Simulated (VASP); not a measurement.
SnO, 4 atoms in the cell. The cell holds a slab with vacuum, 4 atoms: a = 3.693 Å, b = 3.693 Å, c = 30.634 Å, α = 90.00°, β = 90.00°, γ = 90.00°. 

| Property | Result |
| --- | --- |
| Program | VASP 6.6.1 |
| Task | single point |
| Functional | PBE |
| Dispersion | D3(BJ) |
| Potentials or basis | VASP PAW PBE potentials, release 64 (Sn_d, O) |
| Cutoff | 520 eV |
| k mesh | 6 × 6 × 1 |
| Occupations | gaussian, width 0.02 eV |
| Spin | no spin polarisation |
| Dipole correction | yes |
| Further INCAR settings | ALGO = Normal; EDIFF = 1e-07; NBANDS = 28 |

Potentials or basis: VASP PAW PBE potentials, release 64 (Sn_d, O).

Run with:

```bash
$ cat potpaw_PBE.64/Sn_d/POTCAR potpaw_PBE.64/O/POTCAR > POTCAR
$ mpirun -np 1 vasp_std > vasp.out
```

Hardware: 1 thread of Intel(R) Xeon(R) 6975P-C (Granite Rapids), on a shared host.

Question: Estimate the wall time of this run.

Answer: It took 120 s on 1 thread of Intel(R) Xeon(R) 6975P-C (Granite Rapids), with other jobs on the host, peak memory 0.46 GiB. Counts: scf iterations 26, k points 10.
